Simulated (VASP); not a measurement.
# HfMo2As4: single point with PBE

HfMo2As4:

```
Hf Mo As
1.0
     2.06375    1.19151    9.24890
    -2.06375    1.19151    9.24890
     0.00000   -2.38302    9.24890
Hf Mo As
1 2 4
Cartesian
  0.0000 0.0000 0.0000
  0.0000 0.0000 2.8889
  0.0000 0.0000 24.8578
  0.0000 0.0000 10.7225
  0.0000 0.0000 17.0242
  0.0000 0.0000 5.5673
  0.0000 0.0000 22.1794
```

The cell was generated, and may not be a known phase.

```json
{"Program": "VASP 6.6.1", "Task": "single point", "Functional": "PBE", "Potentials or basis": "VASP PAW PBE potentials, release 64 (Hf_pv, Mo_sv, As)", "Cutoff": "500 eV", "k mesh": "4 × 4 × 4", "Occupations": "gaussian, width 0.2 eV", "Spin": "no spin polarisation"}
```

```yaml
Pressure: 0.0 GPa
Largest_force: 0.053 eV/Å
Band_gap_on_the_k_mesh: zero (bands 29 and 30 overlap by 0.55 eV)
```

Forces on the atoms (eV/Å):
```
Hf   0.000  0.000  0.000
Mo   0.000  0.000  0.019
Mo   0.000  0.000 -0.019
As   0.000  0.000 -0.005
As   0.000  0.000  0.005
As   0.000  0.000 -0.053
As   0.000  0.000  0.053
```

Stress tensor (GPa, compression positive):
```
-0.03  0.00  0.00
 0.00 -0.03  0.00
 0.00  0.00  0.08
```

Levels at points of the mesh, in eV from the Fermi level:
| k point | band 25 | band 26 | band 27 | band 28 | band 29 | band 30 | band 31 | band 32 | band 33 | band 34 |
| --- | --- | --- | --- | --- | --- | --- | --- | --- | --- | --- |
| (0.00, 0.00, 0.00) | -1.17 | -1.17 | -1.10 | -1.10 | -0.45 | -0.36 | 0.88 | 0.88 | 0.96 | 0.96 |
| (0.50, 0.00, 0.00) | -1.68 | -1.54 | -1.00 | -0.37 | -0.20 | -0.18 | 0.29 | 0.42 | 1.50 | 1.91 |
| (0.50, 0.50, 0.00) | -1.61 | -1.55 | -1.41 | -0.73 | -0.16 | -0.14 | 0.25 | 0.71 | 1.65 | 1.86 |
| (0.50, 0.50, 0.50) | -0.83 | -0.83 | -0.76 | -0.76 | -0.49 | -0.49 | 0.13 | 0.46 | 1.00 | 1.63 |

It took 8 min on 1 thread of Intel Xeon 8481C (shared host), peak memory 0.69 GiB.

Caveat: the k points lie up to 0.44 Å⁻¹ apart, too coarse for converged energies and pressures of a metal; spin-orbit coupling is left out, which moves the levels of the heavy elements.
